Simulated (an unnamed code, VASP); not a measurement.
GaSb in VASP and in the unnamed code

The input INCAR:

```
ALGO = Normal ; DIPOL = 0.5 0.5 0.390
EDIFF = 1E-6 ; ENCUT = 400
GGA = PE ; GGA_COMPAT = F
IDIPOL = 3 ; ISIF = 2
ISMEAR = 0 ; IVDW = 12
LASPH = T ; LCHARG = T
LDIPOL = T ; LELF = T
LREAL = F ; LVACPOTAV = T
LVHAR = T ; LWAVE = F
NBANDS = 26 ; NELM = 120
NELMDL = -8 ; PREC = Accurate
SIGMA = 0.05
```

KPOINTS

```
k-points
0
Gamma
  6 6 1
```

Contents of POSCAR:

```
GaSb
1.0
    4.3491655765      0.0000000000      0.0000000000
   -2.1745827882      3.7664878745      0.0000000000
    0.0000000000      0.0000000000     18.9102903910
Ga Sb
2 2
Direct
    0.3333333333      0.6666666667      0.2752546411
    0.1111111111      1.4444444444      0.5425770932
    0.6666666667      0.3333333333      0.2379656741
    0.4444444444      1.1111111111      0.5052881261
```

Input for the unnamed code:

```yaml
crystal:
  lattice:
    - [4.3491655765, 0.0, 0.0]
    - [-2.1745827882, 3.7664878745, 0.0]
    - [0.0, 0.0, 18.910290391]
  atoms:
    - { symbol: Ga, position: [0.3333333333, 0.6666666667, 0.2752546411] }
    - { symbol: Sb, position: [0.6666666667, 0.3333333333, 0.2379656741] }
    - { symbol: Ga, position: [0.1111111111, 1.4444444444, 0.5425770932] }
    - { symbol: Sb, position: [0.4444444444, 1.1111111111, 0.5052881261] }
basis:
  ecutwfc: 420
kpoints:
  mp_grid: { grid: [6, 6, 1] }
hamiltonian:
  xc: pbe
  pseudopotentials: { kind: paw, paw: { folder: soft_1 } }
  dispersion: d3bj
scf:
  occupations: { method: gaussian, width: 0.05 }
output:
  forces: true
  eigenvalues: true
efield:
  axis: 3
  dipole_correction: true
  ramp_width: 0.04
```

Alike in both runs: task single point; functional PBE; dispersion D3(BJ); k mesh 6 × 6 × 1; occupations gaussian, width 0.05 eV; no spin polarisation.

```csv
,VASP,unnamed code
version,VASP 6.6.1,unnamed code
potentials or method,"VASP PAW PBE potentials, release 64 (Ga_d, Sb)","scalar-relativistic, plane waves, PAW"
plane-wave cutoff (eV),400,420
valence electrons in the cell,36,56
```

VASP gave:

* gap on the k mesh at the Fermi level (eV): 0.41
* least direct gap on the mesh (eV): 0.42
* rms of the force components (eV/Å): 0.044

Problem. What did the unnamed code give for the same quantities?

Solution. gap on the k mesh at the Fermi level (eV): 0.44; least direct gap on the mesh (eV): 0.44; rms of the force components (eV/Å): 0.039.

VASP's potentials hold 36 valence electrons a cell and the unnamed code's 56, so a difference there can come from the potentials and not from the codes.

Spin-orbit coupling is off throughout.

Cost of the runs:

- unnamed code: 23 s of wall time on 1 thread of an Arm Neoverse V2, started by `dft run input.yaml --threads 1 --pin off --max-ram 3072MiB --backend cpu --events-out ev --progress --plain --runs-dir out`.

Each run was timed once on a shared host, so it is rough. A time includes anything else that the run computed. The unnamed code was a development build. These times show the scale of the cost.
